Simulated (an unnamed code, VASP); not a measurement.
**Two plane-wave programs on CsCl**

```xyz
2
Lattice="0.0000 3.4836 3.4836 3.4836 0.0000 3.4836 3.4836 3.4836 0.0000" Properties=species:S:1:pos:R:3 pbc="T T T"
Cs    0.0000    0.0000    0.0000
Cl    3.4836    3.4836    3.4836
```

Alike in both runs: functional PBE; dispersion D3(BJ); k mesh 6 × 6 × 6; occupations gaussian, width 0.02 eV; no spin polarisation.

The unnamed code relaxed the structure, and its values are those at the end. VASP's run is a single point on that final structure, the one shown.

```csv
,VASP,unnamed code
version,VASP 6.6.1,unnamed code
potentials or method,"VASP PAW PBE potentials, release 64 (Cs_sv, Cl), cutoff 500 eV","scalar-relativistic, plane waves, PAW"
valence electrons in the cell,16,16
```

The unnamed code gave:

```
gap on the k mesh at the Fermi level (eV) : 4.97
least direct gap on the mesh (eV)         : 5.00
pressure (GPa)                            : 0.0
```

Q: What did VASP give for the same quantities?

A: gap on the k mesh at the Fermi level (eV): 4.96; least direct gap on the mesh (eV): 4.98; pressure (GPa): 0.0.

Neither program's run includes spin-orbit coupling.

Run times:

- unnamed code: 12 s of wall time on 1 thread of an AMD EPYC (Zen 3), started by `dft run input.yaml --threads 1 --pin off --max-ram 2560MiB --backend cpu --events-out ev --progress --plain --runs-dir out`.

Each run was timed once on a host shared with other jobs, which can slow it. The unnamed code's time covers its whole relaxation, of 4 steps. The unnamed code was a development build.
